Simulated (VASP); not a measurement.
Wanted: the native input for a VASP 6.6.1 run.

* Task: single point
* Functional: LDA
* Potentials or basis: VASP PAW LDA potentials, release 64 (Mg, O)
* Cutoff: 520 eV
* k mesh: 9 × 9 × 1
* Occupations: gaussian, width 0.02 eV
* Spin: no spin polarisation
* Dipole correction: yes
* Further INCAR settings: ALGO = Normal; EDIFF = 1e-06; NBANDS = 11; NELMDL = -8

The structure of MgO lies in POSCAR:

```
MgO
1.0
    3.1660000000      0.0000000000      0.0000000000
   -1.5830000000      2.7418364284      0.0000000000
    0.0000000000      0.0000000000     28.0000000000
Mg O
1 1
Direct
    0.3333333333      0.6666666667      0.5127500000
    0.6666666667      0.3333333333      0.4872500000
```

One way to write it, as run:

INCAR

```
ALGO = Normal
DIPOL = 0.5 0.5 0.500
EDIFF = 1E-6
ENCUT = 520
GGA = CA
GGA_COMPAT = F
IDIPOL = 3
ISIF = 2
ISMEAR = 0
LASPH = T
LCHARG = F
LDIPOL = T
LREAL = F
LWAVE = F
NBANDS = 11
NELM = 120
NELMDL = -8
PREC = Accurate
SIGMA = 0.02
```

KPOINTS

```
k-points
0
Gamma
  9 9 1
```

Potentials or basis: VASP PAW LDA potentials, release 64 (Mg, O).

Launch:

```console
$ cat potpaw_LDA.64/Mg/POTCAR potpaw_LDA.64/O/POTCAR > POTCAR
$ mpirun -np 1 vasp_std > vasp.out
```

Results of the run:

```yaml
Largest_force: 3.526 eV/Å
Band_gap_on_the_k_mesh: 0.93 eV, direct
```

Wall time 45 s on 1 thread of Intel(R) Xeon(R) Platinum 8175M CPU @ 2.50GHz (Skylake/Cascade Lake) (shared host), peak memory 0.27 GiB.
